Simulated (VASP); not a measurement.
# Al2Cu in VASP: further runs

Al2Cu is run at these levels: PBE; tasks: single point, relaxation of cell and atoms.

Everything below comes from runs of VASP 6.6.1. Logs are shortened: lines on timing, memory, paths and dates and some standing lists are left out, and cuts for length are marked.

## (1) The cell of the first run

The typed cell holds 6 atoms: a = 5.448 Å, b = 5.448 Å, c = 4.043 Å, α = 90.00°, β = 90.00°, γ = 120.00°.

The cell was generated, and may not be a known phase.

## (2) Single point, PBE

Input file INCAR:

```
PREC     = Accurate       # precision mode
ENCUT    = 520            # plane-wave cutoff, eV
EDIFF    = 1E-6           # SCF threshold, eV
ISMEAR   = 0              # smearing method
SIGMA    = 0.1            # smearing width, eV
LREAL    = F              # projectors in reciprocal space
LASPH    = T              # aspherical terms in the spheres
NELM     = 60             # most SCF steps
ALGO     = Normal         # electronic algorithm
ISIF     = 2              # what is computed and relaxed
LWAVE    = F              # write WAVECAR
LCHARG   = F              # write CHGCAR
GGA      = PE             # functional
NBANDS   = 26             # bands
```

Input file KPOINTS:

```
Automatic mesh
0
Gamma
  6 6 4
```

Input file POSCAR:

```
Al2Cu
1.0
    5.4480517470      0.0000000000      0.0000000000
   -2.7240258735      4.7181512141      0.0000000000
    0.0000000000      0.0000000000      4.0430088298
Al Cu
4 2
Direct
    0.5000000000      0.0000000000      0.5000000000
    0.0000000000      0.5000000000      0.5000000000
    0.5000000000      0.5000000000      0.5000000000
    0.0000000000      0.0000000000      0.5000000000
    0.3333333333      0.6666666667      0.0002496033
    0.6666666667      0.3333333333      0.9997503967
```

Potentials or basis: VASP PAW PBE potentials, release 64 (Al, Cu).

Command:

```
> cat potpaw_PBE.64/Al/POTCAR potpaw_PBE.64/Cu/POTCAR > POTCAR
> mpirun -np 1 vasp_std > vasp.out
```

OUTCAR:

```text
PREC = Accurate
   ENCUT = 520
   EDIFF = 1E-6
   ISMEAR = 0
   LREAL = F
   LASPH = T
   NELM = 60
   ISIF = 2
   GGA = PE

 ion  position               nearest neighbor table
   1  0.500  0.000  0.500-   5 2.56   6 2.56   5 2.56   6 2.56   4 2.72   4 2.72   3 2.72   3 2.72
                             2 2.72   2 2.72
   2  0.000  0.500  0.500-   5 2.56   6 2.56   5 2.56   6 2.56   3 2.72   3 2.72   1 2.72   4 2.72
                             4 2.72   1 2.72
   3  0.500  0.500  0.500-   5 2.56   6 2.56   5 2.56   6 2.56   2 2.72   2 2.72   1 2.72   1 2.72
                             4 2.72   4 2.72
   4  0.000  0.000  0.500-   1 2.72   1 2.72   3 2.72   2 2.72   2 2.72   3 2.72
   5  0.333  0.667  0.000-   2 2.56   1 2.56   3 2.56   2 2.56   1 2.56   3 2.56
   6  0.667  0.333  1.000-   2 2.56   1 2.56   3 2.56   2 2.56   1 2.56   3 2.56

  LATTYP: Found a hexagonal cell.
 ALAT       =     5.4480517470
 C/A-ratio  =     0.7421017673

  Lattice vectors:

 A1 = (   5.4480517470,   0.0000000000,   0.0000000000)
 A2 = (  -2.7240258735,   4.7181512141,   0.0000000000)
 A3 = (   0.0000000000,   0.0000000000,   4.0430088298)

Analysis of symmetry for initial positions (statically):
=====================================================================
 Subroutine PRICEL returns:
 Original cell was already a primitive cell.

 Routine SETGRP: Setting up the symmetry group for a
 hexagonal supercell.

 Subroutine GETGRP returns: Found 12 space group operations
 (whereof 12 operations were pure point group operations)
 out of a pool of 24 trial point group operations.

The static configuration has the point symmetry D_3d.

Analysis of symmetry for dynamics (positions and initial velocities):
=====================================================================
 Subroutine PRICEL returns:
 Original cell was already a primitive cell.

 Routine SETGRP: Setting up the symmetry group for a
 hexagonal supercell.

 Subroutine GETGRP returns: Found 12 space group operations
 (whereof 12 operations were pure point group operations)
 out of a pool of 24 trial point group operations.

The dynamic configuration has the point symmetry D_3d.

 Subroutine INISYM returns: Found 12 space group operations
 (whereof 12 operations are pure point group operations),
 and found     1 'primitive' translations

----------------------------------------------------------------------------------------

                                     Primitive cell

  volume of cell :     103.9245

  direct lattice vectors                    reciprocal lattice vectors
     5.448051747  0.000000000  0.000000000     0.183551854  0.105973712  0.000000000
    -2.724025874  4.718151214  0.000000000     0.000000000  0.211947425  0.000000000
     0.000000000  0.000000000  4.043008830     0.000000000  0.000000000  0.247340543

  length of vectors
     5.448051747  5.448051747  4.043008830     0.211947425  0.211947425  0.247340543

  position of ions in fractional coordinates (direct lattice)
     0.500000000  0.000000000  0.500000000
     0.000000000  0.500000000  0.500000000
     0.500000000  0.500000000  0.500000000
     0.000000000  0.000000000  0.500000000
     0.333333333  0.666666667  0.000249603
     0.666666667  0.333333333  0.999750397

  ion indices of the primitive-cell ions
   primitive index   ion index
                 1           1
                 2           2
                 3           3
                 4           4
                 5           5
                 6           6

----------------------------------------------------------------------------------------

 KPOINTS: Automatic mesh

Automatic generation of k-mesh.
 Grid dimensions read from file:
 generate k-points for:    6    6    4

 Generating k-lattice:

  Cartesian coordinates                     Fractional coordinates (reciprocal lattice)
     0.030591976  0.017662285  0.000000000     0.166666667 -0.000000000  0.000000000
     0.000000000  0.035324571  0.000000000     0.000000000  0.166666667  0.000000000
     0.000000000  0.000000000  0.061835136     0.000000000  0.000000000  0.250000000

  Length of vectors
     0.035324571  0.035324571  0.061835136

  Shift w.r.t. Gamma in fractional coordinates (k-lattice)
     0.000000000  0.000000000  0.000000000

 Subroutine IBZKPT returns following result:
 ===========================================

 Found     24 irreducible k-points:

 Following reciprocal coordinates:
            Coordinates               Weight
  0.000000  0.000000  0.000000      1.000000
  0.166667 -0.000000  0.000000      6.000000
  0.333333 -0.000000  0.000000      6.000000
  0.500000  0.000000  0.000000      3.000000
  0.166667  0.166667  0.000000      6.000000
  0.333333  0.166667  0.000000     12.000000
[... 16 lines left out ...]
  0.333333  0.166667  0.500000     12.000000
  0.333333  0.333333  0.500000      2.000000
   k-points           NKPTS =     24   k-points in BZ     NKDIM =     24   number of bands    NBANDS=     26
   number of dos      NEDOS =    301   number of ions     NIONS =      6
   total plane-waves  NPLWV =  52920
   dimension x,y,z NGX =    42 NGY =   42 NGZ =   30
   dimension x,y,z NGXF=    84 NGYF=   84 NGZF=   60
   ions per type =               4   2
   NGX,Y,Z   is equivalent  to a cutoff of  12.82, 12.82, 12.34 a.u.
   NGXF,Y,Z  is equivalent  to a cutoff of  25.63, 25.63, 24.67 a.u.
 SYSTEM =  unknown system
   PREC   = accura    normal or accurate (medium, high low for compatibility)
   ISTART =      0    job   : 0-new  1-cont  2-samecut
   ICHARG =      2    charge: 1-file 2-atom 10-const
   ISPIN  =      1    spin polarized calculation?
   LNONCOLLINEAR =      F non collinear calculations
   LSORBIT =      F    spin-orbit coupling
   LASPH  =      T    aspherical Exc in radial PAW
   ENCUT  =  520.0 eV  38.22 Ry    6.18 a.u.  10.13 10.13  7.52*2*pi/ulx,y,z
   NELM   =     60;   NELMIN=  2; NELMDL= -5     # of ELM steps
   EDIFF  = 0.1E-05   stopping-criterion for ELM
   LREAL  =      F    real-space projection
   EDIFFG = 0.1E-04   stopping-criterion for IOM
   NSW    =      0    number of steps for IOM
   IBRION =     -1    ionic relax: 0-MD 1-quasi-New 2-CG
   NFREE  =      0    steps in history (QN), initial steepest desc. (CG)
   ISIF   =      2    stress and relaxation
   ISYM   =      2    0-nonsym 1-usesym 2-fastsym
   POTIM  = 0.5000    time-step for ionic-motion
   TEBEG  =    0.0;   TEEND  =   0.0 temperature during run
   PSTRESS=    0.0 pullay stress
   NELECT =      34.0000    total number of electrons
   NUPDOWN=      -1.0000    fix difference up-down
   EMIN   =  10.00;   EMAX   =-10.00  energy-range for DOS
   EFERMI =   0.00;   METHOD = LEGACY
   ISMEAR =     0;   SIGMA  =   0.10  broadening in eV -4-tet -1-fermi 0-gaus
   EFERMI_NEDOS =   21; number of points for ismear=-14 and -15
   IALGO  =     38    algorithm
   IMIX   =      4    mixing-type and parameters
     AMIX     =   0.40;   BMIX     =  1.00
     AMIX_MAG =   1.60;   BMIX_MAG =  1.00
  volume/ion in A,a.u.               =      17.32       116.89
  Fermi-wavevector in a.u.,A,eV,Ry     =   1.128051  2.131706 17.313386  1.272498
  Thomas-Fermi vector in A             =   2.264739
   LORBIT       =      0    0 simple, 1 ext, 2 COOP (PROOUT), +10 PAW based schemes
   GGA     = PE    functional components
   LHFCALC =     F    Hartree Fock is set to
   AEXX    =    0.0000 exact exchange contribution
   IVDW    =     0    specifies the selected vdW correction
   LEPSILON=     F    determine dielectric tensor
   LRPA    =     F    only Hartree local field effects (RPA)
 non-spin polarized calculation
 Gauss-broadening in eV      SIGMA  =   0.10
  energy-cutoff  :      520.00
  volume of cell :      103.92
 maximum number of plane-waves:      2820
 NGX is ok and might be reduce to    42

 number of electron      33.9999967 magnetization

 Free energy of the ion-electron system (eV)
  ---------------------------------------------------
  ext. energy  EPLUGINS =         0.00000000
  ---------------------------------------------------
  free energy    TOTEN  =       -21.58190193 eV

  energy without entropy =      -21.57354585  energy(sigma->0) =      -21.57772389

 E-fermi :   6.2845     XC(G=0): -10.0621

 val. band max:        6.2145300361   @ k =   0.5000   0.0000   0.0000
 cond. band min:       6.3221350139   @ k =   0.5000   0.0000   0.5000
 fundamental gap:      0.1076049779
 Fermi energy:         6.2844636690

 k-point     1 :       0.0000    0.0000    0.0000
  band No.  band energies     occupation
      1      -3.8822      2.00000
      2       0.7374      2.00000
      3       2.1669      2.00000
      4       2.3136      2.00000
      5       2.3136      2.00000
      6       2.3596      2.00000
[... 18 lines left out ...]
     25      12.5531      0.00000
     26      12.8153      0.00000

 k-point     2 :       0.1667   -0.0000    0.0000
  band No.  band energies     occupation
      1      -3.7044      2.00000
      2       0.1545      2.00000
      3       1.3246      2.00000
      4       1.8585      2.00000
      5       2.4067      2.00000
      6       2.5575      2.00000
[... 18 lines left out ...]
     25      12.5484      0.00000
     26      12.7992      0.00000

 k-point     3 :       0.3333   -0.0000    0.0000
  band No.  band energies     occupation
      1      -3.1825      2.00000
      2      -1.0660      2.00000
      3       0.7489      2.00000
      4       1.4709      2.00000
      5       2.5264      2.00000
      6       2.5295      2.00000
[... 18 lines left out ...]
     25      11.2999      0.00000
     26      13.0381      0.00000

 k-point     4 :       0.5000    0.0000    0.0000
  band No.  band energies     occupation
      1      -2.5441      2.00000
      2      -1.9917      2.00000
      3       0.5744      2.00000
      4       1.3297      2.00000
      5       2.5121      2.00000
      6       2.5580      2.00000
[... 18 lines left out ...]
     25      11.1691      0.00000
     26      11.3582      0.00000

 k-point     5 :       0.1667    0.1667    0.0000
  band No.  band energies     occupation
      1      -3.3535      2.00000
      2      -0.5647      2.00000
      3       0.2870      2.00000
      4       2.2218      2.00000
      5       2.4067      2.00000
      6       2.5196      2.00000
[... 18 lines left out ...]
     25      12.3283      0.00000
     26      12.7062      0.00000

 k-point     6 :       0.3333    0.1667    0.0000
  band No.  band energies     occupation
      1      -2.6898      2.00000
      2      -1.5802      2.00000
      3      -0.2912      2.00000
      4       2.1967      2.00000
      5       2.4813      2.00000
      6       2.5568      2.00000
[... 427 lines left out ...]
 k-point    21 :       0.5000    0.0000    0.5000
  band No.  band energies     occupation
      1      -1.2776      2.00000
      2      -1.0614      2.00000
      3       1.1701      2.00000
      4       1.3205      2.00000
      5       1.8964      2.00000
      6       2.1167      2.00000
[... 18 lines left out ...]
     25      11.9577      0.00000
     26      12.5592      0.00000

 k-point    22 :       0.1667    0.1667    0.5000
  band No.  band energies     occupation
      1      -2.1796      2.00000
      2       0.5286      2.00000
      3       0.7001      2.00000
      4       0.8084      2.00000
      5       2.4742      2.00000
      6       2.5302      2.00000
[... 18 lines left out ...]
     25      11.6823      0.00000
     26      13.9141      0.00000

 k-point    23 :       0.3333    0.1667    0.5000
  band No.  band energies     occupation
      1      -1.5130      2.00000
      2      -0.5242      2.00000
      3       0.4164      2.00000
      4       1.2620      2.00000
      5       2.2221      2.00000
      6       2.4240      2.00000
[... 18 lines left out ...]
     25      11.8747      0.00000
     26      13.1034      0.00000

 k-point    24 :       0.3333    0.3333    0.5000
  band No.  band energies     occupation
      1      -0.7983      2.00000
      2      -0.7983      2.00000
      3      -0.4241      2.00000
      4       1.7851      2.00000
      5       1.7851      2.00000
      6       2.6982      2.00000
[... 18 lines left out ...]
     25      11.9330      0.00000
     26      12.9741      0.00000

------------------------ aborting loop because EDIFF is reached ----------------------------------------

  FORCE on cell =-STRESS in cart. coord.  units (eV):
  Direction    XX          YY          ZZ          XY          YZ          ZX
  --------------------------------------------------------------------------------------
  -------------------------------------------------------------------------------------
  Total        0.3059407      0.3059407      0.1025873      0.0000000      0.0000000      0.0000000
  in kB        4.7166115      4.7166115      1.5815628      0.0000000      0.0000000      0.0000000
  external PRESSURE =       3.6715953 kB  Pullay stress =       0.0000000 kB

 VOLUME and BASIS-vectors are now :
 -----------------------------------------------------------------------------
  energy-cutoff  :      520.00
  volume of cell :      103.92
      direct lattice vectors                 reciprocal lattice vectors
     5.448051747  0.000000000  0.000000000     0.183551854  0.105973712  0.000000000
    -2.724025874  4.718151214  0.000000000     0.000000000  0.211947425  0.000000000
     0.000000000  0.000000000  4.043008830     0.000000000  0.000000000  0.247340543

 POSITION                                       TOTAL-FORCE (eV/Angst)
 -----------------------------------------------------------------------------------
      2.72403      0.00000      2.02150        -0.000000      0.000000      0.000000
     -1.36201      2.35908      2.02150        -0.000000      0.000000      0.000000
      1.36201      2.35908      2.02150        -0.000000      0.000000      0.000000
      0.00000      0.00000      2.02150        -0.000000      0.000000      0.000000
     -0.00000      3.14543      0.00101         0.000000     -0.000000     -0.007282
      2.72403      1.57272      4.04200         0.000000      0.000000      0.007282
 -----------------------------------------------------------------------------------
    total drift:                                0.000000     -0.000000      0.000000

  FREE ENERGIE OF THE ION-ELECTRON SYSTEM (eV)
  ---------------------------------------------------
  free  energy   TOTEN  =       -21.5819019287 eV

  energy  without entropy=      -21.5735458522  energy(sigma->0) =      -21.57772389
```

It took 64 s on 1 thread of Intel Xeon Platinum 8259CL at 2.50GHz (Skylake/Cascade Lake), shared host; peak memory 0.24 GiB.

Results:

```yaml
Free_energy: -21.5819 eV
Pressure: 0.4 GPa
Largest_force: 0.007 eV/Å
Band_gap_on_the_k_mesh: zero (bands 17 and 18 overlap by 2.97 eV)
```

Forces in eV/Å, atoms in the order of the input:
```
Al   0.000  0.000  0.000
Al   0.000  0.000  0.000
Al   0.000  0.000  0.000
Al   0.000  0.000  0.000
Cu   0.000  0.000 -0.007
Cu   0.000  0.000  0.007
```

Caveat: the k points lie up to 0.39 Å⁻¹ apart, too coarse for converged energies and pressures of a metal.

## (3) Single point, PBE

This run uses another cell than the first one, of 17.38 Å³/atom.

Input file INCAR:

```
SYSTEM = Al2Cu
PREC = Accurate
ENCUT = 520
EDIFF = 1E-7
ISMEAR = 0
SIGMA = 0.1
LREAL = .FALSE.
LASPH = .TRUE.
NELM = 60
ALGO = Fast
ISIF = 2
LWAVE = .FALSE.
LCHARG = .FALSE.
GGA = PE
NBANDS = 26
```

Input file KPOINTS:

```
Automatic mesh
0
G
  12 12 10
  0 0 0
```

Input file POSCAR:

```
Al2Cu
1.0
    5.4674221911      0.0000000000      0.0000000000
   -2.7337110956      4.7349265107      0.0000000000
    0.0000000000      0.0000000000      4.0275343520
Al Cu
4 2
Direct
    0.5000000000      0.0000000000      0.5000000000
    0.0000000000      0.5000000000      0.5000000000
    0.5000000000      0.5000000000      0.5000000000
    0.0000000000      0.0000000000      0.5000000000
    0.3333333333      0.6666666667      0.0000000000
    0.6666666667      0.3333333333      0.0000000000
```

Potentials or basis: VASP PAW PBE potentials, release 64 (Al, Cu).

Command:

```
> cat potpaw_PBE.64/Al/POTCAR potpaw_PBE.64/Cu/POTCAR > POTCAR
> mpirun -np 1 vasp_std > vasp.out
```

It took 8.7 min on 1 thread of Intel Xeon Platinum 8259CL at 2.50GHz (Skylake/Cascade Lake), shared host; peak memory 0.4 GiB.

The run converged. Its results:

* Free energy: -21.5859 eV
* Pressure: 0.1 GPa
* Band gap on the k mesh: zero (bands 17 and 18 overlap by 3.28 eV)

Stress tensor (GPa, compression positive):
```
0.09 0.00 0.00
0.00 0.09 0.00
0.00 0.00 0.24
```

Levels at points of the mesh, in eV from the Fermi level:
| k point | band 14 | band 15 | band 16 | band 17 | band 18 | band 19 | band 20 | band 21 |
| --- | --- | --- | --- | --- | --- | --- | --- | --- |
| (0.00, 0.00, 0.00) | -2.44 | -2.23 | -2.23 | -1.98 | -1.34 | 1.73 | 3.81 | 5.09 |
| (0.50, 0.00, 0.00) | -2.44 | 0.04 | 0.96 | 1.03 | 1.15 | 1.57 | 2.01 | 2.37 |
| (0.00, 0.00, 0.50) | -1.89 | -1.81 | -1.81 | -0.17 | -0.17 | 0.25 | 0.25 | 0.32 |
| (0.50, 0.00, 0.50) | -2.83 | -2.68 | -1.92 | -0.86 | 0.09 | 1.62 | 2.25 | 3.63 |

[end of part 1 of 2]

The gap in the log of VASP goes by the Fermi energy; the results here count the filled bands.